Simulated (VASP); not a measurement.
WSe2, 6 atoms in the cell. The structure is hexagonal, space group P6_3/mmc (No. 194). Conventional cell: a = 3.296 Å, b = 3.296 Å, c = 15.495 Å, α = 90.00°, β = 90.00°, γ = 120.00°. Within 3.4 Å of W (site symmetry -6m2) lie 6 Se at 2.55 Å and 6 W at 3.30 Å. Within 3.4 Å of Se (site symmetry 3m) lie 3 W at 2.55 Å and 7 Se at 3.30 to 3.39 Å.  This cell differs from its parent crystal: uniaxial strain along c: +3.0 %.

```yaml
Program: VASP 6.6.1
Task: single point
Functional: PBE
Potentials_or_basis: VASP PAW PBE potentials, release 64 (W_sv, Se)
Cutoff: 520 eV
k_mesh: 12 × 12 × 2
Occupations: gaussian, width 0.02 eV
Spin: no spin polarisation
Dipole_correction: no
Further_INCAR_settings: ALGO = Normal; EDIFF = 1e-07; NBANDS = 35
```

Potentials or basis: VASP PAW PBE potentials, release 64 (W_sv, Se).

Run with:

```console
$ cat potpaw_PBE.64/W_sv/POTCAR potpaw_PBE.64/Se/POTCAR > POTCAR
$ mpirun -np 1 vasp_std > vasp.out
```

Hardware: 1 thread of Intel(R) Xeon(R) 6975P-C (Granite Rapids), on a shared host.

**Question.** How long does it take, and how much memory?

**Answer.** Run time: 2.2 min on 1 thread of Intel(R) Xeon(R) 6975P-C (Granite Rapids), on a shared host, peak memory 0.37 GiB. Counts: scf iterations 16, k points 38.
